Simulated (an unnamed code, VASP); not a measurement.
WS2: VASP beside the unnamed code

File INCAR:

```
SYSTEM = WS2
PREC = Accurate
ENCUT = 600
EDIFF = 1E-7
ISMEAR = -1
SIGMA = 0.05
LREAL = .False.
LASPH = .True.
NELM = 60
ALGO = Normal
ISIF = 3
LWAVE = .False.
LCHARG = .False.
GGA = B5
ALDAX = 1.0
AGGAX = 1.0
AGGAC = 1.0
ALDAC = 0.0
IVDW = 12
VDW_S6 = 1.0
VDW_S8 = 2.6996
VDW_A1 = 0.4298
VDW_A2 = 4.2359
IBRION = 2
NSW = 60
EDIFFG = -0.01
```

The input KPOINTS:

```
Automatic mesh
0
Gamma
  10 10 2
  0 0 0
```

File POSCAR:

```
WS2
1.0
    3.1835163552      0.0000000000      0.0000000000
   -1.5917581776      2.7570060369      0.0000000000
    0.0000000000      0.0000000000     16.9505778900
W S
1 2
Direct
    0.0000000000      0.0000000000      0.0000000000
    0.3333333333      0.6666666667      0.0920005100
    0.3333333333      0.6666666667      0.9079994900
```

The input input.yaml:

```yaml
crystal:
  lattice:
    - [3.1835163552, 0.0, 0.0]
    - [-1.5917581776, 2.7570060369, 0.0]
    - [0.0, 0.0, 16.95057789]
  atoms:
    - { symbol: W, position: [0.0, 0.0, 0.0] }
    - { symbol: S, position: [0.3333333333, 0.6666666667, 0.09200051] }
    - { symbol: S, position: [0.3333333333, 0.6666666667, 0.90799949] }
hamiltonian:
  xc: blyp
  pseudopotentials: { kind: paw }
  dispersion: d3bj
kpoints:
  mp_grid: { grid: [10, 10, 2] }
scf:
  occupations: { method: fermi_dirac, width: 0.05 }
output:
  forces: true
  stress: true
relax:
  f_tol: 0.01
  max_steps: 40
  cell: { stress_tol: 0.05 }
```

Alike in both runs: task relaxation of cell and atoms; functional BLYP; dispersion D3(BJ); k mesh 10 × 10 × 2; occupations fermi-dirac, width 0.05 eV; no spin polarisation.

|  | VASP | unnamed code |
| --- | --- | --- |
| version | VASP 6.6.1 | unnamed code |
| potentials or method | VASP PAW PBE potentials, release 64 (W_sv, S) | unnamed-code PAW |
| plane-wave cutoff (eV) | 600 | 420 |
| valence electrons in the cell | 26 | 26 |

VASP gave:

| Property | Result |
| --- | --- |
| relaxed volume (Å³/atom) | 50.40 |
| relaxed length of the cell vector where the two differ most in proportion (Å) | 17.100 |

Question: What did the unnamed code give for the same quantities?

Answer: Relaxed volume (Å³/atom): 18.94; relaxed length of the cell vector where the two differ most in proportion (Å): 6.487.

VASP's potentials were made for PBE, not for BLYP. One of these differences is far larger than is usual between the two programs; its cause wasn't traced.

Spin-orbit coupling is off throughout. Noted on the unnamed code's run: the volume moved by over 15 %; the plane-wave basis is chosen anew once the cell has moved, so the energies of steps on either side of that aren't comparable.

Run times:

- unnamed code: 192 s of wall time on 2 threads of an Intel Xeon at 2.5 GHz (Skylake/Cascade Lake), started by `dft run input.yaml --threads 2 --pin off --max-ram 5632MiB --backend cpu --events-out ev --progress --plain --runs-dir out`.

Each run was timed once on a host shared with other jobs, which can slow it. The unnamed code's time covers its whole relaxation, of 34 steps. The unnamed code was a development build.
